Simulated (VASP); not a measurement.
Input of a VASP 6.6.1 run:

INCAR

```
PREC = Accurate
ENCUT = 600
EDIFF = 1E-6
ISMEAR = -1
SIGMA = 0.15
LREAL = F
LASPH = T
NELM = 200
ALGO = Normal
ISIF = 2
LWAVE = F
LCHARG = T
ISPIN = 2
MAGMOM = 1.53 1.53 1.53 1.01
LORBIT = 11
NUPDOWN = 5.4
LMAXMIX = 4
LELF = T
LVHAR = T
NBANDS = 32
GGA_COMPAT = F
```

KPOINTS

```
regular mesh
0
Gamma
  4 4 4
```

POSCAR

```
Ni3Pt
1.0
    3.6245670000      0.0000000000      0.0000000000
    0.0000000000      3.6245670000      0.0000000000
    0.0000000000      0.0000000000      3.6245670000
Ni Pt
3 1
Direct
    0.5000000000      0.0000000000      0.5000000000
    0.0000000000      0.5000000000      0.5000000000
    0.5000000000      0.5000000000      0.0000000000
    0.0000000000      0.0000000000      0.0000000000
```

Potentials or basis: VASP PAW LDA potentials, release 64 (Ni, Pt).

Run with:

```bash
$ cat potpaw_LDA.64/Ni/POTCAR potpaw_LDA.64/Pt/POTCAR > POTCAR
$ mpirun -np 1 vasp_std > vasp.out
```

Q: Estimate the pressure.

A: -0.2 GPa.

Caveat: the k points lie up to 0.43 Å⁻¹ apart; the total moment is fixed, so each spin has its own Fermi level and the state may be an excited one.

The LDA single point behind this (4 atoms in its input) took 29 s of wall time on one MPI rank of Intel Xeon 8481C. The host was shared with other jobs.
